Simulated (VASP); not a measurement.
# ZnSn6O16 (a cell with a defect) in VASP: a series of runs, part 2 of 2

VASP 6.6.1.

### Step 3. Single point, PBE

Input file INCAR:

```
ALGO = Normal
EDIFF = 1E-6
ENCUT = 520
GGA = PE
GGA_COMPAT = False
ISIF = 2
ISMEAR = -1
LASPH = True
LCHARG = False
LREAL = False
LWAVE = False
NBANDS = 113
NELECT = 196.0
NELM = 120
PREC = Accurate
SIGMA = 0.01
```

Input file KPOINTS:

```
k-points
0
Gamma
  1 1 1
```

Input file POSCAR:

```
ZnSn6O16
1.0
    4.8274600300      4.8274600300      0.0000000000
   -4.8274600300      4.8274600300      0.0000000000
    0.0000000000      0.0000000000      6.4759066800
Sn Zn O
6 1 16
Direct
   -0.0333921978      0.4986985879      0.2516960297
    0.5144463102      0.0030365865      0.2447451883
    0.0042583470      0.0091052023     -0.0027182294
    0.0102725863      0.4985024185      0.7467635405
    0.4977374199     -0.0041022608      0.7447871377
    0.0053787084     -0.0111320445      0.4961226526
    0.4438281180      0.4965477674      0.1248467651
   -0.0030706624      0.8080824027      0.2387396972
    0.5426445758      0.2863698490      0.2775555747
   -0.0075671264      0.1892954047      0.2558486528
    0.5592259663      0.7212894521      0.2266822350
    0.3014158566      0.0218029770      0.0106068545
    0.8090486458      0.4816008803     -0.0149945027
    0.1825876329      0.4891157017      0.0184230573
    0.7086170530      0.0194362044     -0.0135896029
    0.0146942698      0.8089633007      0.7550162845
    0.4746237122      0.2809177065      0.7353944761
    0.0168077000      0.1890427874      0.7386947089
    0.4674176453      0.7155050438      0.7930668637
    0.3044919048     -0.0214260707      0.4828415779
    0.8058640519      0.5185116986      0.5129056307
    0.1797691736      0.5081706497      0.4849541779
    0.7066903669     -0.0171519804      0.5047160439
```

Potentials or basis: VASP PAW PBE potentials, release 64 (Sn_d, Zn, O).

The run is started by

```bash
$ cat potpaw_PBE.64/Sn_d/POTCAR potpaw_PBE.64/Zn/POTCAR potpaw_PBE.64/O/POTCAR > POTCAR
$ mpirun -np 1 vasp_gam > vasp.out
```

OUTCAR:

```text
EDIFF = 1E-6
   ENCUT = 520
   GGA = PE
   ISIF = 2
   ISMEAR = -1
   LASPH = True
   LREAL = False
   NELECT = 196.0
   NELM = 120
   PREC = Accurate

 ion  position               nearest neighbor table
   1  0.967  0.499  0.252-  21 2.02  13 2.04  22 2.10  14 2.11  10 2.12   8 2.12   4 3.22   4 3.28
                             7 3.36   6 3.71   3 3.74
   2  0.514  0.003  0.245-  11 1.95   9 1.96  12 2.10  20 2.11  15 2.14  23 2.14   5 3.24   5 3.24
                             3 3.71   6 3.73
   3  0.004  0.009  0.997-  15 2.02  12 2.03  18 2.08  10 2.08   8 2.08  16 2.08   6 3.23   6 3.25
                             2 3.71   4 3.71   1 3.74   5 3.75
   4  0.010  0.499  0.747-  22 2.05  21 2.06  13 2.07  18 2.11  14 2.12  16 2.12   1 3.22   1 3.28
                             3 3.71   6 3.72
   5  0.498  0.996  0.745-  19 1.95  17 1.95  23 2.11  15 2.13  20 2.15  12 2.19   2 3.24   2 3.24
                             6 3.73   3 3.75
   6  0.005  0.989  0.496-  23 2.04  20 2.05  10 2.07   8 2.07  16 2.08  18 2.08   3 3.23   3 3.25
                             1 3.71   4 3.72   2 3.73   5 3.73
   7  0.444  0.497  0.125-  11 1.85   9 1.87  14 1.91   1 3.36
[... 228 lines left out ...]
      1     -17.9608      2.00000
      2     -17.9424      2.00000
      3     -17.5666      2.00000
      4     -17.3841      2.00000
      5     -17.3054      2.00000
      6     -17.2189      2.00000
[... 102 lines left out ...]
    109      11.1095      0.00000
    110      12.1510      0.00000
 [bands above 110 left out]

------------------------ aborting loop because EDIFF is reached ----------------------------------------

  FORCE on cell =-STRESS in cart. coord.  units (eV):
  Direction    XX          YY          ZZ          XY          YZ          ZX
  --------------------------------------------------------------------------------------
  -------------------------------------------------------------------------------------
  Total       52.9794942     53.5214863     44.8392371     -1.3139297      0.8730064     -0.6117032
  in kB      281.2227427    284.0997144    238.0130919     -6.9745270      4.6340432     -3.2470083
  external PRESSURE =     267.7785163 kB  Pullay stress =       0.0000000 kB

 VOLUME and BASIS-vectors are now :
 -----------------------------------------------------------------------------
  energy-cutoff  :      520.00
  volume of cell :      301.83
      direct lattice vectors                 reciprocal lattice vectors
     4.827460030  4.827460030  0.000000000     0.103574136  0.103574136  0.000000000
    -4.827460030  4.827460030  0.000000000    -0.103574136  0.103574136  0.000000000
     0.000000000  0.000000000  6.475906680     0.000000000  0.000000000  0.154418532

 POSITION                                       TOTAL-FORCE (eV/Angst)
 -----------------------------------------------------------------------------------
      2.25881      7.07371      1.62996         0.046989      0.031999      0.036963
      2.46881      2.49813      1.58495         0.010197      0.020926      0.047306
     -0.02340      0.06451      6.45830         0.007615      0.004600      0.022459
     -2.35691      2.45609      4.83597         0.000830     -0.014743      0.010663
     -2.40485      7.21046      4.82317         0.032455     -0.037659      0.031371
     -4.74776      4.79969      3.21284         0.008097      0.009334      0.024587
[... 15 lines left out ...]
     -1.58534      3.32100      3.14052         0.040018      0.049604      0.067044
     -1.33314      8.15618      3.26849        -0.060102      0.030304      0.000230
 -----------------------------------------------------------------------------------
    total drift:                               -0.001998     -0.000090     -0.000535

  FREE ENERGIE OF THE ION-ELECTRON SYSTEM (eV)
  ---------------------------------------------------
  free  energy   TOTEN  =      -107.5155828576 eV

  energy  without entropy=     -107.4820593370  energy(sigma->0) =     -107.49882110
```

Run time: 2.5 min. Hardware: 1 thread of Intel Xeon (Emerald Rapids), shared host; peak memory 0.34 GiB.

Results:

```
Free energy   : -107.5156 eV
Largest force : 1.037 eV/Å
```

Forces in eV/Å, atoms in the order of the input:
```
Sn   0.047  0.032  0.037
Sn   0.010  0.021  0.047
Sn   0.008  0.005  0.022
Sn   0.001 -0.015  0.011
Sn   0.032 -0.038  0.031
Sn   0.008  0.009  0.025
Zn   0.178  0.117 -1.015
O    0.040 -0.014  0.031
O   -0.076 -0.049  0.045
O   -0.018  0.007  0.014
O    0.017  0.105  0.148
O    0.006 -0.045  0.002
O   -0.066 -0.038  0.069
O   -0.019 -0.029 -0.043
O   -0.026 -0.018  0.018
O    0.005 -0.047  0.017
O   -0.102  0.063  0.213
O   -0.020 -0.002  0.036
O    0.075 -0.056  0.171
O   -0.007  0.008  0.042
O   -0.073 -0.097  0.011
O    0.040  0.050  0.067
O   -0.060  0.030  0.000
```

Caveat: the k points lie up to 0.97 Å⁻¹ apart, too coarse for converged energies, forces and pressures; the cell carries a net charge on a neutralising background, which shifts energy and pressure; the cell is charged against a uniform background, so pressure and absolute levels hang on convention.
